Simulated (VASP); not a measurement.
Cd2Se: single point with PBEsol

Crystal: Cd2Se.

```
Cd Se
1.0
     4.02545    0.00000    0.00000
    -2.01272    3.48614    0.00000
     0.00000    0.00000    5.90123
Cd Se
2 1
Direct
  0.66667 0.33333 0.57873
  0.33333 0.66667 0.93272
  0.33333 0.66667 0.36571
```

This cell differs from its parent crystal: S replaced by Se, lengths x 1.023, strained.

```json
{
 "Program": "VASP 6.6.1",
 "Task": "single point",
 "Functional": "PBEsol",
 "Potentials or basis": "VASP PAW PBE potentials, release 64 (Cd, Se)",
 "Cutoff": "520 eV",
 "k mesh": "12 × 12 × 6",
 "Occupations": "gaussian, width 0.01 eV",
 "Spin": "no spin polarisation",
 "Dipole correction": "no",
 "Further INCAR settings": "ALGO = Normal; EDIFF = 1e-06; NBANDS = 22"
}
```

* Pressure: 0.1 GPa
* Largest force: 0.524 eV/Å
* Band gap on the k mesh: 0.06 eV (least direct gap 0.44 eV)

Forces on the atoms (eV/Å):
```
Cd   0.000  0.000  0.431
Cd   0.000  0.000 -0.524
Se   0.000  0.000  0.093
```

Stress tensor (GPa, compression positive):
```
0.01 0.00 0.00
0.00 0.01 0.00
0.00 0.00 0.17
```

Levels at points of the mesh, in eV from the valence-band top:
```tsv
k point	band 12	band 13	band 14	band 15	band 16	band 17	band 18	band 19
(0.00, 0.00, 0.00)	-4.61	-3.90	-0.59	-0.59	2.81	5.16	6.34	6.34
(0.50, 0.00, 0.00)	-4.78	-3.15	-1.62	-1.50	0.44	2.68	4.21	5.58
(0.00, 0.00, 0.50)	-6.08	-0.49	-0.49	-0.13	0.84	4.32	5.92	5.92
(0.50, 0.00, 0.50)	-4.40	-3.95	-1.39	-1.16	1.65	2.94	4.11	5.34
```

Run time: 73 s on 1 thread of AMD EPYC 9R45 96-Core Processor (Zen 5), on a shared host, peak memory 0.28 GiB.

Caveat: the cell differs from its parent crystal (S replaced by Se, lengths x 1.023, strained); the PAW data sets were made with another functional, which shifts forces and pressure a little. A k mesh can miss the band edges.
